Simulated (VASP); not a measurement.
The system is V.

```
CELL_PARAMETERS angstrom
3.03000 0.00000 0.00000
0.00000 3.03000 0.00000
0.00000 0.00000 3.03000
ATOMIC_POSITIONS crystal
V 0.00000 0.00000 0.00000
V 0.50000 0.50000 0.50000
```

```yaml
Program: VASP 6.6.1
Task: relaxation of cell and atoms
Functional: PBEsol
Potentials_or_basis: VASP PAW PBE potentials, release 64 (V_sv)
Cutoff: 500 eV
k_mesh: 7 × 7 × 7
Occupations: gaussian, width 0.05 eV
Spin: collinear spin, ferromagnetic start
Starting_moments: "[1.5, 1.5] μB"
```

At the start: pressure -12.2 GPa; volume 13.91 Å³/atom.

Q: Where does the relaxation end?

A: Over 3 steps the energy falls by 37.7 meV/atom and the volume is 13.00 Å³/atom (-6.6 %); space group Im-3m (No. 229, to 0.1 Å) before and after; moment 0.00 μB per cell.

Step by step:
```
step  energy change (eV)  largest force (eV/Å)  pressure (GPa)  volume (Å³)
   1              0.0000                0.0000          -12.21        27.82
   2              0.0603                0.0000           21.32        23.77
   3             -0.0753                0.0000           -0.29        25.99
```

Final structure:
```xyz
2
Lattice="2.9623 0.0000 0.0000 0.0000 2.9623 0.0000 0.0000 0.0000 2.9623" Properties=species:S:1:pos:R:3 pbc="T T T"
V     0.0000    0.0000    0.0000
V     1.4811    1.4811    1.4811
```

Caveat: the moments typed at the start vanished in this run; the PAW data sets were made with another functional, which shifts forces and pressure a little.

Run time: the PBEsol cell relaxation behind this (2 atoms in its input) took 1.7 min of wall time on one MPI rank of Intel Xeon 8481C. The command was `mpirun -np 1 vasp_std > vasp.out`. The host was shared with other jobs, which can slow a run.
